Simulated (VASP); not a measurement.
# P (P6_3/mmc) in VASP: further runs, part 2 of 2

VASP 6.6.1.

**3. Relaxation of shape and atoms at fixed volume, PBE**

This run uses another cell than the first one, of 6.24 Å³/atom.

INCAR reads:

```
ALGO = Normal
EDIFF = 1E-7
EDIFFG = -0.005
ENCUT = 600
GGA = PE
IBRION = 2
ISIF = 4
ISMEAR = -1
LASPH = True
LCHARG = False
LREAL = False
LWAVE = False
NELM = 80
NSW = 50
PREC = Accurate
SIGMA = 0.05
```

KPOINTS reads:

```
k-points
0
Gamma
  17 17 10
```

POSCAR reads:

```
P
1.0
    2.0420767420      0.0000000000      0.0000000000
   -1.0210383710      1.7684903351      0.0000000000
    0.0000000000      0.0000000000      3.4582083863
P
2
Direct
    0.3333333333      0.6666666667      0.2500000000
    0.6666666667      0.3333333333      0.7500000000
```

Potentials or basis: VASP PAW PBE potentials, release 64 (P).

Run with:

```console
$ cat potpaw_PBE.64/P/POTCAR > POTCAR
$ mpirun -np 1 vasp_std > vasp.out
```

OUTCAR:

```text
EDIFF = 1E-7
   EDIFFG = -0.005
   ENCUT = 600
   GGA = PE
   IBRION = 2
   ISIF = 4
   ISMEAR = -1
   LASPH = True
   LREAL = False
   NELM = 80
   NSW = 50
   PREC = Accurate

 ion  position               nearest neighbor table
   1  0.333  0.667  0.250-   2 2.09   2 2.09   2 2.09   2 2.09   2 2.09   2 2.09   2 2.92   2 2.92
                             2 2.92   2 2.92   2 2.92   2 2.92
   2  0.667  0.333  0.750-   1 2.09   1 2.09   1 2.09   1 2.09   1 2.09   1 2.09   1 2.92   1 2.92
                             1 2.92   1 2.92   1 2.92   1 2.92

  LATTYP: Found a hexagonal cell.
 ALAT       =     2.0420767420
 C/A-ratio  =     1.6934762123

  Lattice vectors:

 A1 = (   2.0420767420,   0.0000000000,   0.0000000000)
 A2 = (  -1.0210383710,   1.7684903351,   0.0000000000)
 A3 = (   0.0000000000,   0.0000000000,   3.4582083863)

Analysis of symmetry for initial positions (statically):
=====================================================================
 Subroutine PRICEL returns:
 Original cell was already a primitive cell.

 Routine SETGRP: Setting up the symmetry group for a
 hexagonal supercell.

 Subroutine GETGRP returns: Found 24 space group operations
 (whereof 12 operations were pure point group operations)
 out of a pool of 24 trial point group operations.

The static configuration has the point symmetry D_3d.
 The point group associated with its full space group is D_6h.

Analysis of symmetry for dynamics (positions and initial velocities):
=====================================================================
 Subroutine PRICEL returns:
 Original cell was already a primitive cell.

 Routine SETGRP: Setting up the symmetry group for a
 hexagonal supercell.

 Subroutine GETGRP returns: Found 24 space group operations
 (whereof 12 operations were pure point group operations)
 out of a pool of 24 trial point group operations.

The dynamic configuration has the point symmetry D_3d.
 The point group associated with its full space group is D_6h.

 Subroutine INISYM returns: Found 24 space group operations
 (whereof 12 operations are pure point group operations),
 and found     1 'primitive' translations

----------------------------------------------------------------------------------------

                                     Primitive cell

  volume of cell :      12.4889

  direct lattice vectors                    reciprocal lattice vectors
     2.042076742  0.000000000  0.000000000     0.489697561  0.282727019  0.000000000
    -1.021038371  1.768490335  0.000000000     0.000000000  0.565454037  0.000000000
     0.000000000  0.000000000  3.458208386     0.000000000  0.000000000  0.289167074

  length of vectors
     2.042076742  2.042076742  3.458208386     0.565454037  0.565454037  0.289167074

  position of ions in fractional coordinates (direct lattice)
     0.333333333  0.666666667  0.250000000
     0.666666667  0.333333333  0.750000000

  ion indices of the primitive-cell ions
   primitive index   ion index
                 1           1
                 2           2

----------------------------------------------------------------------------------------

[... 55 lines left out ...]
   dimension x,y,z NGXF=    32 NGYF=   32 NGZF=   56
   ions per type =               2
   NGX,Y,Z   is equivalent  to a cutoff of  13.03, 13.03, 13.46 a.u.
   NGXF,Y,Z  is equivalent  to a cutoff of  26.05, 26.05, 26.92 a.u.
 SYSTEM =  unknown system
   PREC   = accura    normal or accurate (medium, high low for compatibility)
   ISTART =      0    job   : 0-new  1-cont  2-samecut
   ICHARG =      2    charge: 1-file 2-atom 10-const
   ISPIN  =      1    spin polarized calculation?
   LNONCOLLINEAR =      F non collinear calculations
   LSORBIT =      F    spin-orbit coupling
   LASPH  =      T    aspherical Exc in radial PAW
   ENCUT  =  600.0 eV  44.10 Ry    6.64 a.u.   4.08  4.08  6.91*2*pi/ulx,y,z
   NELM   =     80;   NELMIN=  2; NELMDL= -5     # of ELM steps
   EDIFF  = 0.1E-06   stopping-criterion for ELM
   LREAL  =      F    real-space projection
   EDIFFG = -.5E-02   stopping-criterion for IOM
   NSW    =     50    number of steps for IOM
   IBRION =      2    ionic relax: 0-MD 1-quasi-New 2-CG
   NFREE  =      1    steps in history (QN), initial steepest desc. (CG)
   ISIF   =      4    stress and relaxation
   ISYM   =      2    0-nonsym 1-usesym 2-fastsym
   POTIM  = 0.5000    time-step for ionic-motion
   TEBEG  =    0.0;   TEEND  =   0.0 temperature during run
   PSTRESS=    0.0 pullay stress
   NELECT =      10.0000    total number of electrons
   NUPDOWN=      -1.0000    fix difference up-down
   EMIN   =  10.00;   EMAX   =-10.00  energy-range for DOS
   EFERMI =   0.00;   METHOD = LEGACY
   ISMEAR =    -1;   SIGMA  =   0.05  broadening in eV -4-tet -1-fermi 0-gaus
   EFERMI_NEDOS =   21; number of points for ismear=-14 and -15
   IALGO  =     38    algorithm
   IMIX   =      4    mixing-type and parameters
     AMIX     =   0.40;   BMIX     =  1.00
     AMIX_MAG =   1.60;   BMIX_MAG =  1.00
  volume/ion in A,a.u.               =       6.24        42.14
  Fermi-wavevector in a.u.,A,eV,Ry     =   1.520196  2.872754 31.442999  2.310995
  Thomas-Fermi vector in A             =   2.629079
   LORBIT       =      0    0 simple, 1 ext, 2 COOP (PROOUT), +10 PAW based schemes
   GGA     = PE    functional components
   LHFCALC =     F    Hartree Fock is set to
   AEXX    =    0.0000 exact exchange contribution
   IVDW    =     0    specifies the selected vdW correction
   LEPSILON=     F    determine dielectric tensor
   LRPA    =     F    only Hartree local field effects (RPA)
 conjugate gradient relaxation of ions
 non-spin polarized calculation
  energy-cutoff  :      600.00
  volume of cell :       12.49
 maximum number of plane-waves:       428
   NGX =  9   NGY =  9   NGZ = 13

--------------------------------------- Ionic step        1  -------------------------------------------

 number of electron      10.0000001 magnetization

 Free energy of the ion-electron system (eV)
  ---------------------------------------------------
  ext. energy  EPLUGINS =         0.00000000
  ---------------------------------------------------
  free energy    TOTEN  =         0.80700603 eV

  energy without entropy =        0.81308478  energy(sigma->0) =        0.81004541

------------------------ aborting loop because EDIFF is reached ----------------------------------------

  FORCE on cell =-STRESS in cart. coord.  units (eV):
  Direction    XX          YY          ZZ          XY          YZ          ZX
  --------------------------------------------------------------------------------------
  -------------------------------------------------------------------------------------
  Total       31.1206588     31.1206588     28.2782417     -0.0000000      0.0000000      0.0000000
  in kB     3992.3945583   3992.3945585   3627.7477042     -0.0000000      0.0000000      0.0000000
  external PRESSURE =    3870.8456070 kB  Pullay stress =       0.0000000 kB
[... 203 lines left out ...]
--------------------------------------- Ionic step        7  -------------------------------------------

 number of electron      10.0000002 magnetization

 Free energy of the ion-electron system (eV)
  ---------------------------------------------------
  ext. energy  EPLUGINS =         0.00000000
  ---------------------------------------------------
  free energy    TOTEN  =         0.77466850 eV

  energy without entropy =        0.77984724  energy(sigma->0) =        0.77725787

 E-fermi :  26.6558     XC(G=0): -15.4802

 val. band max:       26.6429919757   @ k =   0.1765   0.0588   0.4000
 cond. band min:      26.6699045561   @ k =   0.3529   0.0588   0.1000
 fundamental gap:      0.0269125804
 Fermi energy:        26.6558308951

 k-point     1 :       0.0000    0.0000    0.0000
  band No.  band energies     occupation
      1      -1.7985      2.00000
      2       9.4137      2.00000
      3      10.9089      2.00000
      4      37.9376      0.00000
      5      37.9376      0.00000
      6      38.0690      0.00000
      7      38.0690      0.00000
      8      39.1854      0.00000
      9      45.5749      0.00000
[... 265 lines left out ...]
 k-point    24 :       0.1765    0.1765    0.0000
  band No.  band energies     occupation
      1       2.2978      2.00000
      2      13.2343      2.00000
      3      14.3726      2.00000
      4      21.7744      2.00000
      5      23.2896      2.00000
      6      31.7362      0.00000
      7      33.5979      0.00000
      8      34.0651      0.00000
      9      35.7172      0.00000

 [... further k-points ...]

------------------------ aborting loop because EDIFF is reached ----------------------------------------

  FORCE on cell =-STRESS in cart. coord.  units (eV):
  Direction    XX          YY          ZZ          XY          YZ          ZX
  --------------------------------------------------------------------------------------
  -------------------------------------------------------------------------------------
  Total       30.2028750     30.2028750     30.2029059      0.0000000     -0.0000000      0.0000000
  in kB     3874.6542757   3874.6542763   3874.6582437      0.0000000     -0.0000000      0.0000000
  external PRESSURE =    3874.6555986 kB  Pullay stress =       0.0000000 kB
[... 17 lines left out ...]
  FREE ENERGIE OF THE ION-ELECTRON SYSTEM (eV)
  ---------------------------------------------------
  free  energy   TOTEN  =         0.7746685050 eV

  energy  without entropy=        0.7798472392  energy(sigma->0) =        0.77725787

 reached required accuracy - stopping structural energy minimisation
```

OSZICAR:

```text
N       E                     dE             d eps       ncg     rms          rms(c)
DAV:   1     0.355765117535E+02    0.35577E+02   -0.62875E+03  3572   0.121E+03
DAV:   2     0.137837558471E+01   -0.34198E+02   -0.32739E+02  5249   0.163E+02
DAV:   3     0.641682679694E+00   -0.73669E+00   -0.72324E+00  4529   0.226E+01
DAV:   4     0.639734591769E+00   -0.19481E-02   -0.19470E-02  4926   0.112E+00
[... 45 lines left out ...]
       N       E                     dE             d eps       ncg     rms          rms(c)
DAV:   1     0.774666993168E+00   -0.65091E-05   -0.15626E-04  4752   0.912E-02    0.897E-03
DAV:   2     0.774668081469E+00    0.10883E-05   -0.29803E-06  4124   0.176E-02    0.440E-03
DAV:   3     0.774668512929E+00    0.43146E-06   -0.10928E-06  4552   0.848E-03    0.377E-04
DAV:   4     0.774668504980E+00   -0.79490E-08   -0.37906E-08  1910   0.206E-03
   7 F= 0.77466850E+00 E0= 0.77725787E+00  d E =-.216354E-05
```

Wall time 50 s (1 thread of Intel Xeon Platinum 8259CL at 2.50GHz (Skylake/Cascade Lake), shared host); peak memory 0.14 GiB.

Results:

- Free energy: 0.7747 eV
- Energy gained by relaxing: 16.2 meV/atom
- Ionic steps: 7
- Pressure after relaxing: 387.5 GPa
- Band gap on the k mesh: zero (bands 5 and 6 overlap by 20.80 eV)

Step by step:
| step | energy change (eV) | largest force (eV/Å) | pressure (GPa) | volume (Å³) |
| --- | --- | --- | --- | --- |
| 1 | 0.0000 | 0.0000 | 387.08 | 12.49 |
| 2 | 0.0177 | 0.0000 | 393.48 | 12.49 |
| 3 | -0.0322 | 0.0000 | 387.66 | 12.49 |
| 4 | -0.0323 | 0.0000 | 387.44 | 12.49 |
| 5 | -0.0323 | 0.0000 | 387.49 | 12.49 |
| 6 | -0.0323 | 0.0000 | 387.43 | 12.49 |
| 7 | -0.0323 | 0.0000 | 387.47 | 12.49 |

Final structure:
```yaml
crystal:
  lattice:
    - [2.06164, 0.00000, 0.00000]
    - [-1.03082, 1.78544, 0.00000]
    - [0.00000, 0.00000, 3.39287]
  atoms:
    - { symbol: P, position: [0.33333, 0.66667, 0.25000] }
    - { symbol: P, position: [0.66667, 0.33333, 0.75000] }
```

Levels at points of the mesh, in eV from the Fermi level:
```tsv
k point	band 1	band 2	band 3	band 4	band 5	band 6	band 7	band 8	band 9
(0.00, 0.00, 0.00)	-28.45	-17.24	-15.75	11.28	11.28	11.41	11.41	12.53	18.92
(0.00, 0.00, 0.50)	-25.41	-25.41	-2.38	-2.38	12.58	12.58	12.58	12.58	15.71
```

The gap in the log of VASP goes by the Fermi energy; the results here count the filled bands.